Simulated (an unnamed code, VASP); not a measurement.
# Two plane-wave programs on PtSe2

```
Se Pt
1.0
     3.76539    0.00000    0.00000
    -1.88269    3.26092    0.00000
     0.00000    0.00000   24.00000
Se Pt
2 1
Direct
  0.66667 0.33333 0.58587
  0.33333 0.66667 0.69335
  0.00000 0.00000 0.63952
```

Alike in both runs: task single point; functional PBE; dispersion D3(BJ); k mesh 12 × 12 × 1; occupations gaussian, width 0.04 eV; no spin polarisation.

|  | VASP | unnamed code |
| --- | --- | --- |
| version | VASP 6.6.1 | unnamed code |
| potentials or method | VASP PAW PBE potentials, release 64 (Se, Pt), cutoff 400 eV | scalar-relativistic, plane waves, PAW |
| valence electrons in the cell | 22 | 50 |

|  | VASP | unnamed code | unnamed code less VASP |
| --- | --- | --- | --- |
| gap on the k mesh at the Fermi level (eV) | 1.38 | 1.38 | +0.010 |
| least direct gap on the mesh (eV) | 1.52 | 1.53 | +0.011 |
| rms of the force components (eV/Å) | 0.019 | 0.019 | +0.0001 |

VASP's potentials hold 22 valence electrons a cell and the unnamed code's 50, so a difference there can come from the potentials and not from the codes.

Neither program's run includes spin-orbit coupling.

Time and hardware:

|  | VASP | unnamed code |
| --- | --- | --- |
| wall time | not given | 11 s |
| run on | 1 core | 2 threads |
| processor | Intel Xeon 8259CL | Arm Neoverse V2 |
| launch command | `mpirun -np 1 vasp_std > vasp.out` | `dft run input.yaml --threads 2 --pin off --max-ram 5120MiB --backend cpu --events-out ev --progress --plain --runs-dir out` |

Each time is that of a single run on a host shared with other jobs, which can slow it. A time includes anything else that the run computed. The unnamed code was a development build. These times show the scale of the cost.
